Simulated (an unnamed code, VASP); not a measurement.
Two plane-wave programs on AlN

INCAR

```
  PREC = Accurate
  ENCUT = 520
  EDIFF = 1E-6
  ISMEAR = 0
  SIGMA = 0.01
  LREAL = F
  LASPH = T
  NELM = 80
  ALGO = Normal
  ISIF = 2
  LWAVE = F
  LCHARG = F
  GGA = CA
  IBRION = 2
  NSW = 80
  EDIFFG = -0.004
```

Contents of KPOINTS:

```
regular mesh
0
Gamma
  8 8 5
```

Contents of POSCAR:

```
AlN
1.0
    3.1042267375      0.0000000000      0.0000000000
   -1.5521133687      2.6883392138      0.0000000000
    0.0000000000      0.0000000000      4.9433073469
Al N
2 2
Direct
    0.3333333333      0.6666666667      0.0000034427
    0.6666666667      0.3333333333      0.5000034427
    0.3333333333      0.6666666667      0.3819965573
    0.6666666667      0.3333333333      0.8819965573
```

Input for the unnamed code:

```yaml
crystal:
  lattice:
    - [3.1042267375, 0.0, 0.0]
    - [-1.5521133687, 2.6883392138, 0.0]
    - [0.0, 0.0, 4.9433073469]
  atoms:
    - { symbol: Al, position: [0.3333333333, 0.6666666667, 3.4427e-06] }
    - { symbol: Al, position: [0.6666666667, 0.3333333333, 0.5000034427] }
    - { symbol: "N", position: [0.3333333333, 0.6666666667, 0.3819965573] }
    - { symbol: "N", position: [0.6666666667, 0.3333333333, 0.8819965573] }
scf:
  occupations: { method: fixed }
output:
  forces: true
  stress: true
  eigenvalues: true
  polarization: { axes: [b3], string_points: 12 }
hamiltonian:
  xc: lda
kpoints:
  mp_grid: { grid: [8, 8, 5] }
relax:
  f_tol: 0.004
```

Alike in both runs: task relaxation of the atoms; functional LDA; k mesh 8 × 8 × 5; no spin polarisation.

|  | VASP | unnamed code |
| --- | --- | --- |
| version | VASP 6.6.1 | unnamed code |
| potentials or method | VASP PAW LDA potentials, release 64 (Al, N) | scalar-relativistic, plane waves, PAW |
| plane-wave cutoff (eV) | 520 | 420 |
| occupations | gaussian, width 0.01 eV | fixed |
| valence electrons in the cell | 16 | 16 |

|  | VASP | unnamed code | unnamed code less VASP |
| --- | --- | --- | --- |
| gap on the k mesh at the Fermi level, each at its own relaxed structure (eV) | 4.31 | 4.30 | -0.006 |

LDA's correlation is that of Perdew and Zunger in VASP and of Perdew and Wang (1992) in the unnamed code. The unnamed code's warnings: stress scf threshold loose.

How long it took:

|  | unnamed code | VASP |
| --- | --- | --- |
| wall time | 3.1 s | not given |
| run on | 4 threads | 1 core |
| processor | Intel Xeon Platinum 8375C (Ice Lake) | Intel Xeon 8259CL |
| launch command | `dft run input.yaml --threads 4 --pin off --max-ram 12288MiB --backend cpu --events-out ev --progress --plain --runs-dir out` | `mpirun -np 1 vasp_std > vasp.out` |

Each run was timed once on a host shared with other jobs, which can slow it. The unnamed code's time covers its whole relaxation, of 4 steps. The unnamed code was a development build. These times show the scale of the cost.
